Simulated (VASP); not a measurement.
Here is a VASP 6.6.1 calculation.

File INCAR:

```
PREC = Accurate
ENCUT = 600
EDIFF = 1E-6
ISMEAR = 0
SIGMA = 0.05
LREAL = F
LASPH = T
NELM = 200
ALGO = Normal
ISIF = 2
LWAVE = F
LCHARG = F
ISPIN = 2
MAGMOM = 2.07 -0.31
LORBIT = 11
LMAXMIX = 4
LDAU = T
LDAUTYPE = 2
LDAUL = 2 -1
LDAUU = 7 0
LDAUJ = 0 0
LDAUPRINT = 1
GGA = PS
NBANDS = 18
GGA_COMPAT = F
```

Contents of KPOINTS:

```
regular mesh
0
Gamma
  8 8 8
```

File POSCAR:

```
FeO
1.0
    1.5176821100      0.8762341800      2.5157945800
   -1.5176821100      0.8762341800      2.5157945800
    0.0000000000     -1.7524683500      2.5157945800
Fe O
1 1
Direct
    0.0000000000      0.0000000000      0.0000000000
    0.5000000000      0.5000000000      0.5000000000
```

Potentials or basis: VASP PAW PBE potentials, release 64 (Fe, O).

Run with:

```console
$ cat potpaw_PBE.64/Fe/POTCAR potpaw_PBE.64/O/POTCAR > POTCAR
$ mpirun -np 1 vasp_std > vasp.out
```

Q: Estimate the band gap on the k mesh.

A: Zero (filled and empty bands overlap).

Q: What does it give for the net moment?

A: 4.00 μB per cell.

Q: What does it give for the site moments?

A: Fe +3.93; O +0.13 μB.

Eigenvalues of the final occupation matrices:
| site | spin | trace | eigenvalues |
| --- | --- | --- | --- |
| site 1 d | 1 | 5.02 | 0.98 0.98 0.98 1.04 1.04 |
| site 1 d | 2 | 1.13 | 0.04 0.08 0.08 0.46 0.46 |

Caveat: the cell stands under tension; a cell with one magnetic atom can't hold antiferromagnetic order, which such compounds often take. The state reached can hang on the start; a lower one may exist.

Run time: the PBEsol+U single point behind this (2 atoms in its input) took 52 s of wall time on one MPI rank of Intel Xeon 8481C. The host was shared with other jobs, which can slow a run.
